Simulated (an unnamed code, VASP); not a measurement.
# BeZn2TeS2: VASP beside the unnamed code

```
Be Zn Te S
1.0
     4.46466    0.00000    0.00000
     0.00000    4.46466    0.00000
     0.00000    0.00000    6.30163
Be Zn Te S
1 2 1 2
Direct
  0.00000 0.00000 0.00000
  0.50000 0.50000 0.00000
  0.00000 0.00000 0.50000
  0.50000 0.50000 0.50000
  0.50000 0.00000 0.75815
  0.00000 0.50000 0.24185
```

Change from the starting cell: species swapped into the Li2MgCdP2 type (P-4m2, No. 115).

Alike in both runs: task relaxation of cell and atoms; functional PBE; k mesh 4 × 4 × 4; occupations gaussian, width 0.1 eV; no spin polarisation.

|  | VASP | unnamed code |
| --- | --- | --- |
| version | VASP 6.6.1 | unnamed code |
| potentials or method | VASP PAW PBE potentials, release 64 (Be, Zn, Te, S), cutoff 600 eV | scalar-relativistic, plane waves, PAW |
| valence electrons in the cell | 44 | 54 |

|  | VASP | unnamed code | unnamed code less VASP |
| --- | --- | --- | --- |
| gap on the k mesh at the Fermi level, each at its own relaxed structure (eV) | none | none | - |
| relaxed volume (Å³/atom) | 24.93 | 27.18 | +2.248 |
| relaxed length of the cell vector where the two differ most in proportion (Å) | 10.185 | 11.136 | +0.9514 |

A gap of «none» marks a metal or a gap that the smearing closes. One of these differences is far larger than is usual between the two programs; its cause wasn't traced. VASP's potentials hold 44 valence electrons a cell and the unnamed code's 54, so a difference there can come from the potentials and not from the codes.

Neither program's run includes spin-orbit coupling. Noted on VASP's run: the volume moved by over 15 %.

Cost of the runs:

- unnamed code: 9.5 min of wall time on 1 thread of an Intel Xeon at 2.5 GHz (Skylake/Cascade Lake), started by `dft run input.yaml --threads 1 --pin off --max-ram 2560MiB --backend cpu --events-out ev --progress --plain --runs-dir out`.

Each run was timed once on a shared host, so it is rough. The unnamed code's time covers its whole relaxation, of 25 steps. The unnamed code was a development build. These times show the scale of the cost.
